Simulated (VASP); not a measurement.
Set up this calculation in VASP 6.6.1, as the native input.

- Task: single point
- Functional: PBE
- Potentials or basis: VASP PAW PBE potentials, release 64 (Ga_d, N)
- Cutoff: 520 eV
- k mesh: 12 × 12 × 12
- Occupations: gaussian, width 0.05 eV
- Spin: no spin polarisation
- Dipole correction: no
- Further INCAR settings: ALGO = Normal; EDIFF = 1e-07; NBANDS = 16

The structure of GaN lies in POSCAR:

```
GaN
1.0
    0.5493012318      2.5589398848      2.5589398848
    2.5589398848      0.5493012318      2.5589398848
    2.5589398848      2.5589398848      0.5493012318
Ga N
1 1
Direct
    0.0000000000      0.0000000000      0.0000000000
    0.7500000000      0.7500000000      0.7500000000
```

This cell differs from its parent crystal: ratio of the length along [111] to the lengths across it x 1.41, volume and fractional coordinates fixed.

One way to write it, as run:

INCAR

```
SYSTEM = GaN
ALGO = Normal
EDIFF = 1E-7
ENCUT = 520
GGA = PE
ISIF = 2
ISMEAR = 0
LASPH = .True.
LCHARG = .False.
LREAL = .False.
LWAVE = .False.
NBANDS = 16
NELM = 80
PREC = Accurate
SIGMA = 0.05
```

KPOINTS

```
k-points
0
Gamma
  12 12 12
  0 0 0
```

Potentials or basis: VASP PAW PBE potentials, release 64 (Ga_d, N).

Command:

```bash
$ cat potpaw_PBE.64/Ga_d/POTCAR potpaw_PBE.64/N/POTCAR > POTCAR
$ mpirun -np 1 vasp_std > vasp.out
```

Results of the run:

```
Pressure               : 30.7 GPa
Largest force          : 0.474 eV/Å
Band gap on the k mesh : zero (band 9 reaches 6.10 eV, above the bottom of band 10 at 5.80 eV)
```

It took 37 s on 1 thread of Intel(R) Xeon(R) 6975P-C (Granite Rapids) (shared host), peak memory 0.2 GiB.
